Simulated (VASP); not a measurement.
CuI: single point with r2SCAN

CuI:

```
Cu I
1.0
     3.06341    3.06341    0.00000
    -3.06341    3.06341    0.00000
     0.00000    3.06341    3.06341
Cu I
1 1
Direct
  0.75000 0.25000 0.50000
  0.00000 0.00000 0.00000
```

```json
{
 "Program": "VASP 6.6.1",
 "Task": "single point",
 "Functional": "r2SCAN",
 "Potentials or basis": "VASP PAW PBE potentials, release 64 (Cu, I)",
 "Cutoff": "520 eV",
 "k mesh": "6 × 6 × 6",
 "Occupations": "gaussian, width 0.01 eV",
 "Spin": "no spin polarisation"
}
```

```json
{"Pressure": "-2.0 GPa", "Band gap on the k mesh": "1.53 eV"}
```

Levels at points of the mesh, in eV from the valence-band top:
```csv
k point,band 7,band 8,band 9,band 10,band 11,band 12
"(0.00, 0.00, 0.00)",0.00,0.00,0.00,1.53,5.28,5.28
"(0.50, 0.00, 0.00)",-1.65,-0.66,-0.66,2.52,5.77,5.77
"(0.50, 0.50, 0.00)",-1.62,-1.39,-1.39,3.00,3.20,9.56
```

Run time: 58 s on 1 thread of Intel Xeon 8481C (shared host), peak memory 0.19 GiB.

Caveat: the PAW data sets were made with another functional, which shifts forces and pressure a little; spin-orbit coupling is left out, which moves the levels of the heavy elements.
